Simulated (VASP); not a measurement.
Here is a VASP 6.6.1 calculation.

Contents of INCAR:

```
PREC     = Accurate       # precision mode
ENCUT    = 520            # plane-wave cutoff, eV
EDIFF    = 1E-6           # SCF threshold, eV
ISMEAR   = -1             # smearing method
SIGMA    = 0.01           # smearing width, eV
LREAL    = Auto         
LASPH    = T              # aspherical terms in the spheres
NELM     = 120            # most SCF steps
ALGO     = Normal         # electronic algorithm
ISIF     = 2              # what is computed and relaxed
LWAVE    = F              # write WAVECAR
LCHARG   = F              # write CHGCAR
GGA      = PE             # functional
NELECT   = 192.0        
NBANDS   = 122            # bands
GGA_COMPAT= F
```

File KPOINTS:

```
regular mesh
0
Gamma
  1 1 1
```

Contents of POSCAR:

```
Al16HO24
1.0
    2.4039417600      1.3879164200      4.3742070900
   -4.8078835200      2.7758328500      8.7484141900
    0.0000000000     -5.5516656900      8.7484141900
Al O H
16 24 1
Direct
    0.6402225233      0.3228245137      0.3226707699
    0.8412836684      0.4315470485      0.4318058803
    0.1402307315      0.0726270738      0.0734358254
    0.3695376713      0.1530101628      0.1809420981
    0.6458635285      0.3246905423      0.8234640782
    0.8504653180      0.4291152406      0.9239327883
    0.1466006043      0.0750062503      0.5717999564
    0.3509617225      0.1784665825      0.6745573579
    0.6505255783      0.8186884285      0.3269821108
    0.8517880831      0.9261457614      0.4256863845
    0.1540168220      0.6032561850      0.0644341413
    0.3652508983      0.6771199580      0.1800984782
    0.6478872706      0.8295627897      0.8187922829
    0.8454896882      0.9364800438      0.9192282776
    0.1434455982      0.5745704638      0.5756598555
    0.3463418033      0.6771086509      0.6780822409
    0.4447989873      0.0195788563      0.3800298088
    0.9432206278      0.1282116036      0.2719353906
    0.0821376270      0.3650889345      0.2115608331
    0.7451984152      0.2128684244      0.0347676342
    0.2439880695      0.2883766013      0.4601842823
    0.5572715578      0.4819699479      0.1193042587
    0.4429617916      0.0281116105      0.8756047910
    0.9415964230      0.1334243976      0.7688616715
    0.0503140596      0.3732513613      0.7265677230
    0.7526845119      0.2199925863      0.5264868247
    0.2460786494      0.2866772324      0.9655042246
    0.5481828534      0.4782484109      0.6246893863
    0.4565818116      0.5213572819      0.3775627317
    0.9493514313      0.6272420157      0.2734268446
    0.0533660475      0.8703798361      0.2273037724
    0.7542749253      0.7183391563      0.0333447639
    0.2491765427      0.7832001089      0.4650101339
    0.5550143013      0.9714336957      0.1219273753
    0.4329152825      0.5257132615      0.8849433025
    0.9385579568      0.6313554923      0.7739040055
    0.0527736206      0.8742313937      0.7246880162
    0.7482082381      0.7137159240      0.5354203175
    0.2457071456      0.7953297230      0.9614306141
    0.5531191436      0.9807792115      0.6182179344
    1.1757191424      0.3999791876      0.0860243210
```

Potentials or basis: VASP PAW PBE potentials, release 64 (Al, O, H).

Run with:

```console
$ cat potpaw_PBE.64/Al/POTCAR potpaw_PBE.64/O/POTCAR potpaw_PBE.64/H/POTCAR > POTCAR
$ mpirun -np 1 vasp_gam > vasp.out
```

Problem. Estimate the largest force.

Solution. 0.937 eV/Å.

Forces in eV/Å, atoms in the order of the input:
```
Al   0.012 -0.011  0.008
Al  -0.011 -0.019  0.011
Al   0.035 -0.007  0.025
Al   0.021  0.008  0.102
Al   0.042  0.009  0.019
Al   0.008 -0.026 -0.019
Al   0.008 -0.006  0.004
Al   0.015  0.000  0.016
Al   0.005 -0.001  0.008
Al   0.005  0.003  0.030
Al   0.065 -0.049  0.046
Al   0.015  0.006  0.037
Al   0.002 -0.009  0.005
Al   0.036 -0.019  0.026
Al  -0.006 -0.013  0.001
Al   0.006 -0.001  0.015
O    0.012 -0.002  0.030
O    0.018  0.010  0.024
O   -0.018 -0.060 -0.028
O    0.050  0.045  0.022
O    0.002  0.022 -0.010
O    0.032  0.011  0.038
O    0.014 -0.006  0.030
O    0.011 -0.003  0.003
O    0.010  0.010  0.002
O    0.007 -0.008  0.015
O   -0.022  0.012  0.060
O    0.004 -0.012  0.017
O   -0.005 -0.017  0.021
O    0.019 -0.011  0.020
O    0.014  0.000  0.024
O    0.039 -0.002  0.046
O    0.006 -0.003  0.010
O    0.014  0.018  0.033
O   -0.003 -0.023 -0.006
O    0.003 -0.016 -0.001
O    0.011  0.001  0.013
O    0.008 -0.009  0.008
O    0.030  0.006  0.030
O    0.011 -0.002  0.019
H   -0.528  0.177 -0.753
```

Caveat: the k points lie up to 1.22 Å⁻¹ apart, too coarse for converged energies, forces and pressures; the cell carries a net charge on a neutralising background, which shifts energy and pressure.

Time and hardware: the PBE single point behind this (41 atoms in its input) took 2.9 min (wall time) on one MPI rank of AMD EPYC (Zen 3). The host was shared with other jobs.
